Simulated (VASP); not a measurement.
# SmBiH3 (Pm-3m) in VASP: a series of runs, part 2 of 2

VASP 6.6.1. The steps go on from the part before.

## (4) Relaxation of cell and atoms, PBE

INCAR

```
  ALGO = Normal
  EDIFF = 1E-7
  EDIFFG = -0.04
  ENCUT = 500
  GGA = PE
  GGA_COMPAT = False
  IBRION = 2
  ISIF = 3
  ISMEAR = 0
  LASPH = True
  LCHARG = False
  LMAXMIX = 6
  LREAL = False
  LWAVE = False
  NELM = 200
  NELMIN = 4
  NSW = 90
  PREC = Accurate
  SIGMA = 0.1
```

KPOINTS

```
k-points
0
Gamma
  4 4 4
```

POSCAR

```
SmBiH3
1.0
    4.1316027600      0.0000000000      0.0000000000
    0.0000000000      4.1316027600      0.0000000000
    0.0000000000      0.0000000000      4.1316027600
Sm Bi H
1 1 3
Direct
    0.5000000000      0.5000000000      0.5000000000
    0.0000000000      0.0000000000      0.0000000000
    0.5000000000      0.0000000000      0.0000000000
    0.0000000000      0.5000000000      0.0000000000
    0.0000000000      0.0000000000      0.5000000000
```

Potentials or basis: VASP PAW PBE potentials, release 64 (Sm_3, Bi_d, H), 4f in core.

Launch:

```bash
cat potpaw_PBE.64/Sm_3/POTCAR potpaw_PBE.64/Bi_d/POTCAR potpaw_PBE.64/H/POTCAR > POTCAR
mpirun -np 1 vasp_std > vasp.out
```

OUTCAR:

```text
EDIFF = 1E-7
   EDIFFG = -0.04
   ENCUT = 500
   GGA = PE
   IBRION = 2
   ISIF = 3
   ISMEAR = 0
   LASPH = True
   LREAL = False
   NELM = 200
   NELMIN = 4
   NSW = 90
   PREC = Accurate

 ion  position               nearest neighbor table
   1  0.500  0.500  0.500-   2 3.58   2 3.58   2 3.58   2 3.58   2 3.58   2 3.58   2 3.58   2 3.58

   2  0.000  0.000  0.000-   3 2.07   4 2.07   5 2.07   5 2.07   4 2.07   3 2.07   1 3.58   1 3.58
                             1 3.58   1 3.58   1 3.58   1 3.58   1 3.58   1 3.58
   3  0.500  0.000  0.000-   2 2.07   2 2.07
   4  0.000  0.500  0.000-   2 2.07   2 2.07
   5  0.000  0.000  0.500-   2 2.07   2 2.07

  LATTYP: Found a simple cubic cell.
 ALAT       =     4.1316027600

  Lattice vectors:

 A1 = (   4.1316027600,   0.0000000000,   0.0000000000)
 A2 = (   0.0000000000,   4.1316027600,   0.0000000000)
 A3 = (   0.0000000000,   0.0000000000,   4.1316027600)

Analysis of symmetry for initial positions (statically):
=====================================================================
 Subroutine PRICEL returns:
 Original cell was already a primitive cell.

 Routine SETGRP: Setting up the symmetry group for a
 simple cubic supercell.

 Subroutine GETGRP returns: Found 48 space group operations
 (whereof 48 operations were pure point group operations)
 out of a pool of 48 trial point group operations.

The static configuration has the point symmetry O_h .

Analysis of symmetry for dynamics (positions and initial velocities):
[... 135 lines left out ...]
 Gauss-broadening in eV      SIGMA  =   0.10
  energy-cutoff  :      500.00
  volume of cell :       70.53
 maximum number of plane-waves:      1803
   NGX = 15   NGY = 15   NGZ = 15

--------------------------------------- Ionic step        1  -------------------------------------------

 number of electron      28.9999990 magnetization

 Free energy of the ion-electron system (eV)
  ---------------------------------------------------
  ext. energy  EPLUGINS =         0.00000000
  ---------------------------------------------------
  free energy    TOTEN  =       -16.45249782 eV

  energy without entropy =      -16.43909940  energy(sigma->0) =      -16.44579861

 E-fermi :   6.0571     XC(G=0): -10.2646

 val. band max:        5.9835355914   @ k =   0.5000   0.2500   0.2500
 cond. band min:       6.1272438360   @ k =   0.5000   0.2500   0.2500
 fundamental gap:      0.1437082446
 Fermi energy:         6.0570712283

 k-point     1 :       0.0000    0.0000    0.0000
  band No.  band energies     occupation
      1     -36.2070      2.00000
      2     -17.0180      2.00000
      3     -17.0180      2.00000
      4     -16.9040      2.00000
      5     -16.9040      2.00000
      6     -16.9040      2.00000
[... 276 lines left out ...]
--------------------------------------- Ionic step        3  -------------------------------------------

 number of electron      29.0000025 magnetization

 Free energy of the ion-electron system (eV)
  ---------------------------------------------------
  ext. energy  EPLUGINS =         0.00000000
  ---------------------------------------------------
  free energy    TOTEN  =       -16.65125234 eV

  energy without entropy =      -16.64151323  energy(sigma->0) =      -16.64638278

 E-fermi :   5.1088     XC(G=0):  -9.7457

 val. band max:        5.0063802652   @ k =   0.5000   0.2500   0.2500
 cond. band min:       5.2005442163   @ k =   0.5000   0.2500   0.2500
 fundamental gap:      0.1941639511
 Fermi energy:         5.1088055858

 k-point     1 :       0.0000    0.0000    0.0000
  band No.  band energies     occupation
      1     -37.4720      2.00000
      2     -17.9148      2.00000
      3     -17.9148      2.00000
      4     -17.8483      2.00000
      5     -17.8483      2.00000
      6     -17.8483      2.00000
[... 231 lines left out ...]
  FREE ENERGIE OF THE ION-ELECTRON SYSTEM (eV)
  ---------------------------------------------------
  free  energy   TOTEN  =       -16.6512523398 eV

  energy  without entropy=      -16.6415132252  energy(sigma->0) =      -16.64638278

 reached required accuracy - stopping structural energy minimisation
```

OSZICAR:

```text
N       E                     dE             d eps       ncg     rms          rms(c)
DAV:   1     0.254791942732E+03    0.25479E+03   -0.14542E+04   360   0.159E+03
DAV:   2    -0.124312514866E+01   -0.25604E+03   -0.25270E+03   368   0.425E+02
DAV:   3    -0.164067130641E+02   -0.15164E+02   -0.14572E+02   470   0.116E+02
[... 29 lines left out ...]
DAV:   5    -0.166512573360E+02   -0.16652E-04   -0.32116E-04   468   0.218E-01    0.233E-02
DAV:   6    -0.166512576596E+02   -0.32360E-06   -0.30610E-05   428   0.546E-02    0.581E-03
DAV:   7    -0.166512527034E+02    0.49562E-05   -0.66908E-06   392   0.178E-02    0.167E-03
DAV:   8    -0.166512523433E+02    0.36012E-06   -0.52993E-07   382   0.574E-03    0.729E-04
DAV:   9    -0.166512523398E+02    0.34570E-08   -0.10130E-07   206   0.442E-03
   3 F= -.16651252E+02 E0= -.16646383E+02  d E =-.198755E+00
```

It took 19 s on 1 thread of AMD EPYC 9R45 (Zen 5), shared host; peak memory 0.15 GiB.

What came out:

- Free energy: -16.6513 eV
- Relaxed volume: 15.89 Å³/atom
- Relaxed cell: a = 4.299 Å, b = 4.299 Å, c = 4.299 Å, α = 90.00°, β = 90.00°, γ = 90.00°
- Space group after relaxing (to 0.1 Å): Pm-3m (No. 221)
- Energy gained by relaxing: 39.8 meV/atom
- Ionic steps: 3
- Pressure after relaxing: -0.1 GPa
- Band gap on the k mesh: zero (an odd number of electrons rules out a gap without spin polarisation)

Step by step:
```tsv
step	energy change (eV)	largest force (eV/Å)	pressure (GPa)	volume (Å³)
1	0.0000	0.0000	7.96	70.53
2	-0.1945	0.0000	1.00	77.93
3	-0.1988	0.0000	-0.08	79.45
```

Final structure:
```cif
data_structure
_symmetry_space_group_name_H-M 'P 1'
_symmetry_Int_Tables_number 1
_cell_length_a 4.2989
_cell_length_b 4.2989
_cell_length_c 4.2989
_cell_angle_alpha 90.000
_cell_angle_beta 90.000
_cell_angle_gamma 90.000
_cell_volume 79.45
loop_
_atom_site_label
_atom_site_type_symbol
_atom_site_fract_x
_atom_site_fract_y
_atom_site_fract_z
_atom_site_occupancy
Sm1 Sm 0.50000 0.50000 0.50000 1
Bi1 Bi 0.00000 0.00000 0.00000 1
H1 H 0.50000 0.00000 0.00000 1
H2 H 0.00000 0.50000 0.00000 1
H3 H 0.00000 0.00000 0.50000 1
```

Caveat: the k points lie up to 0.37 Å⁻¹ apart in the final cell, too coarse for converged energies and pressures of a metal; spin-orbit coupling is left out, which moves the levels of the heavy elements; the 4f electrons are frozen in the core, so they carry no moment and show no levels. Spin polarisation is off, so any magnetic state and its effect on volume and gap are missing.

## (5) Single point, PBE

This run uses another cell than the first one, of 15.82 Å³/atom.

INCAR

```
SYSTEM = SmBiH3
PREC = Accurate ; ENCUT = 500
EDIFF = 1E-6 ; ISMEAR = 0
SIGMA = 0.1 ; LREAL = .FALSE.
LASPH = .TRUE. ; NELM = 200
ALGO = Normal ; ISIF = 2
LWAVE = .FALSE. ; LCHARG = .TRUE.
GGA = PE ; LELF = .TRUE.
LVHAR = .TRUE. ; NBANDS = 22
GGA_COMPAT = .FALSE. ; LMAXMIX = 6
```

KPOINTS

```
regular mesh
0
G
  10 10 10
  0 0 0
```

Changes to POSCAR since step 4:

```diff
@@ -2,5 +2,5 @@
 1.0
-    4.1316027600      0.0000000000      0.0000000000
-    0.0000000000      4.1316027600      0.0000000000
-    0.0000000000      0.0000000000      4.1316027600
+    4.2922067872      0.0000000000      0.0000000000
+    0.0000000000      4.2922067872      0.0000000000
+    0.0000000000      0.0000000000      4.2922067872
 Sm Bi H
```

Launch:

```bash
cat potpaw_PBE.64/Sm_3/POTCAR potpaw_PBE.64/Bi_d/POTCAR potpaw_PBE.64/H/POTCAR > POTCAR
mpirun -np 1 vasp_std > vasp.out
```

It took 36 s on 1 thread of AMD EPYC 9R45 (Zen 5), shared host; peak memory 0.21 GiB.

The run converged. Its results:

- Free energy: -16.3797 eV
- Pressure: 0.0 GPa
- Band gap on the k mesh: zero (an odd number of electrons rules out a gap without spin polarisation)

Levels at points of the mesh, in eV from the Fermi level:
```csv
k point,band 12,band 13,band 14,band 15,band 16,band 17,band 18,band 19
"(0.00, 0.00, 0.00)",-3.88,-1.40,-1.32,-1.32,-1.32,1.49,1.49,1.97
"(0.50, 0.00, 0.00)",-3.19,-1.77,-1.77,-1.05,-0.49,1.74,2.09,2.61
"(0.50, 0.50, 0.00)",-6.64,-2.29,-1.46,-0.33,0.75,0.75,2.96,2.98
"(0.50, 0.50, 0.50)",-6.84,-6.84,1.46,1.46,1.46,2.95,2.95,2.95
```

Caveat: spin-orbit coupling is left out, which moves the levels of the heavy elements; the 4f electrons are frozen in the core, so they carry no moment and show no levels.

## (6) Relaxation of cell and atoms, PBE

This run uses another cell than the first one, of 15.94 Å³/atom.

INCAR

```
  PREC = Accurate
  ENCUT = 500
  EDIFF = 1E-7
  ISMEAR = 0
  SIGMA = 0.1
  LREAL = F
  LASPH = T
  NELM = 200
  ALGO = Normal
  ISIF = 3
  LWAVE = F
  LCHARG = F
  GGA = PE
  IBRION = 2
  NSW = 100
  EDIFFG = -0.01
  GGA_COMPAT = F
  NELMIN = 4
  LMAXMIX = 6
```

KPOINTS

```
Automatic mesh
0
Gamma
  10 10 10
```

Changes to POSCAR since step 5:

```diff
@@ -2,5 +2,5 @@
 1.0
-    4.2922067872      0.0000000000      0.0000000000
-    0.0000000000      4.2922067872      0.0000000000
-    0.0000000000      0.0000000000      4.2922067872
+    4.3037145120      0.0000000000      0.0000000000
+    0.0000000000      4.3037145120      0.0000000000
+    0.0000000000      0.0000000000      4.3037145120
 Sm Bi H
```

Potentials or basis: VASP PAW PBE potentials, release 64 (Sm_3, Bi_d, H), 4f in core.

Launch:

```bash
cat potpaw_PBE.64/Sm_3/POTCAR potpaw_PBE.64/Bi_d/POTCAR potpaw_PBE.64/H/POTCAR > POTCAR
mpirun -np 1 vasp_std > vasp.out
```

It took 70 s on 1 thread of AMD EPYC 9R45 (Zen 5), shared host; peak memory 0.22 GiB.

Results (log left out):

* Free energy: -16.3801 eV
* Relaxed volume: 15.80 Å³/atom
* Relaxed cell: a = 4.291 Å, b = 4.291 Å, c = 4.291 Å, α = 90.00°, β = 90.00°, γ = 90.00°
* Space group after relaxing (to 0.1 Å): Pm-3m (No. 221)
* Energy gained by relaxing: 0.2 meV/atom
* Ionic steps: 3
* Pressure after relaxing: 0.0 GPa
* Band gap on the k mesh: zero (an odd number of electrons rules out a gap without spin polarisation)

Step by step:
```tsv
step	energy change (eV)	largest force (eV/Å)	pressure (GPa)	volume (Å³)
1	0.0000	0.0000	-0.42	79.71
2	-0.0008	0.0000	-0.13	79.23
3	-0.0009	0.0000	0.00	79.02
```

Final structure:
```
Sm Bi H
1.0
     4.29124    0.00000    0.00000
     0.00000    4.29124    0.00000
     0.00000    0.00000    4.29124
Sm Bi H
1 1 3
Direct
  0.50000 0.50000 0.50000
  0.00000 0.00000 0.00000
  0.50000 0.00000 0.00000
  0.00000 0.50000 0.00000
  0.00000 0.00000 0.50000
```

Levels at points of the mesh, in eV from the Fermi level:
```
           k point  band 11  band 12  band 13  band 14  band 15  band 16  band 17  band 18
(0.00, 0.00, 0.00)    -3.89    -3.89    -1.40    -1.32    -1.32    -1.32     1.49     1.49
(0.50, 0.00, 0.00)    -7.38    -3.19    -1.77    -1.77    -1.05    -0.49     1.74     2.09
(0.50, 0.50, 0.00)    -6.65    -6.65    -2.29    -1.46    -0.33     0.75     0.75     2.98
(0.50, 0.50, 0.50)    -6.84    -6.84    -6.84     1.46     1.46     1.46     2.95     2.95
```

Caveat: spin-orbit coupling is left out, which moves the levels of the heavy elements; the 4f electrons are frozen in the core, so they carry no moment and show no levels. Spin polarisation is off, so any magnetic state and its effect on volume and gap are missing.

## (7) Overview

```csv
task,cell,k mesh,gap on the mesh (eV),pressure (GPa),relaxed volume (Å³/atom)
single point,"a = 4.132 Å, 5 atoms",4 × 4 × 4,none,8.0,-
single point,"a = 4.304 Å, 5 atoms",4 × 4 × 4,none,-0.2,-
relaxation of cell and atoms,"relaxed from a = 4.132 Å, 5 atoms",4 × 4 × 4,none,-0.1,15.89
single point,"a = 4.292 Å, 5 atoms",10 × 10 × 10,none,0.0,-
relaxation of cell and atoms,"relaxed from a = 4.304 Å, 5 atoms",10 × 10 × 10,none,0.0,15.80
```

Alike in all rows: level PBE; potentials or basis VASP PAW PBE potentials, release 64 (Sm_3, Bi_d, H), 4f in core; no spin polarisation; cutoff (eV) 500; smearing gaussian 0.1 eV.

Caveats: some runs use coarse meshes; spin-orbit coupling is left out, which moves the levels of the heavy elements; the 4f electrons are frozen in the core, so they carry no moment and show no levels.

Absolute energies hang on the potentials; compare differences alone.

The gap in the log of VASP goes by the Fermi energy; the results here count the filled bands.